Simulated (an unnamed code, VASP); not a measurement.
**HfO2: VASP beside the unnamed code**

The input POSCAR:

```
HfO2
1.0
    3.1733369277      0.0000000000      0.0000000000
   -1.5866684639      2.6811613602      0.0000000000
    0.0000000000      0.0000000000     29.6840926408
Hf O
1 2
Direct
    0.3329435861      0.6658871723      0.3031926934
    0.6668615403      0.3337230805      0.3418518279
    0.6668615403      0.3337230805      0.2645335589
```

INCAR.step1

```
SYSTEM = HfO2
ALGO = Normal
DIPOL = 0.5 0.5 0.303
EDIFF = 1E-4
ENCUT = 520
GGA = PE
IDIPOL = 3
ISMEAR = 0
LASPH = .True.
LCHARG = .False.
LDIPOL = .True.
LREAL = .False.
LWAVE = .True.
NBANDS = 18
NELM = 100
PREC = Accurate
SIGMA = 0.01
```

File INCAR.step2:

```
SYSTEM = HfO2
ALGO = Normal
DIPOL = 0.5 0.5 0.303
EDIFF = 1E-6
ENCUT = 520
IDIPOL = 3
ISIF = 2
ISMEAR = 0
ISTART = 1
LASPH = .True.
LCHARG = .True.
LDIPOL = .True.
LELF = .True.
LMIXTAU = .True.
LREAL = .False.
LVACPOTAV = .True.
LVHAR = .True.
LWAVE = .False.
METAGGA = R2SCAN
NBANDS = 18
NELM = 100
PREC = Accurate
SIGMA = 0.01
```

KPOINTS

```
k-points
0
Gamma
  12 12 1
  0 0 0
```

Input for the unnamed code:

```yaml
crystal:
  lattice:
    - [3.1733369277, 0.0, 0.0]
    - [-1.5866684639, 2.6811613602, 0.0]
    - [0.0, 0.0, 29.6840926408]
  atoms:
    - { symbol: Hf, position: [0.3329435861, 0.6658871723, 0.3031926934] }
    - { symbol: O, position: [0.6668615403, 0.3337230805, 0.3418518279] }
    - { symbol: O, position: [0.6668615403, 0.3337230805, 0.2645335589] }
  periodic: [true, true, false]
kpoints:
  mp_grid: { grid: [12, 12, 1] }
  band_path:
    path:
      - [0.0, 0.0, 0.0]
      - [0.5, 0.0, 0.0]
      - [0.3333333333, 0.3333333333, 0.0]
      - [0.2333333333, 0.2333333333, 0.0]
      - [0.15625, 0.166667, 0.0]
      - [0.276042, 0.25, 0.0]
    npoints: 1
hamiltonian:
  xc: r2scan
scf:
  occupations: { method: fixed }
  n_extra_bands: 4
output:
  forces: true
  stress: true
  eigenvalues: true
```

Change from the starting cell: uniaxial_x strain +2.5%.

Alike in both runs: task single point; functional r2SCAN; k mesh 12 × 12 × 1; no spin polarisation.

```csv
,VASP,unnamed code
version,VASP 6.6.1,unnamed code
potentials or method,"VASP PAW PBE potentials, release 64 (Hf_pv, O)","plane waves, PAW"
plane-wave cutoff (eV),520,500
occupations,"gaussian, width 0.01 eV",fixed
valence electrons in the cell,22,38
```

```csv
,VASP,unnamed code,unnamed code less VASP
gap on the k mesh at the Fermi level (eV),2.37,2.40,+0.035
rms of the force components (eV/Å),0.078,0.000,-0.0779
```

VASP's potentials were made for PBE, not for r2SCAN. Atom by atom the forces differ by 0.078 eV/Å (rms over components). VASP's potentials hold 22 valence electrons a cell and the unnamed code's 38, so a difference there can come from the potentials and not from the codes.

Neither program's run includes spin-orbit coupling.

Cost of the runs:

|  | VASP | unnamed code |
| --- | --- | --- |
| wall time | not given | 22 s |
| run on | 1 core | 2 threads |
| processor | AMD EPYC 7R13 (Zen 3) | AMD EPYC 7R13 (Zen 3) |
| launch command | `mpirun -np 1 vasp_std > vasp.out` | `dft run input.yaml --threads 2 --pin off --max-ram 20275MiB --backend cpu --events-out ev --progress --plain --runs-dir out` |

Each run was timed once on a host shared with other jobs, which can slow it. A time includes anything else that the run computed. The unnamed code was a development build. These times show the scale of the cost.
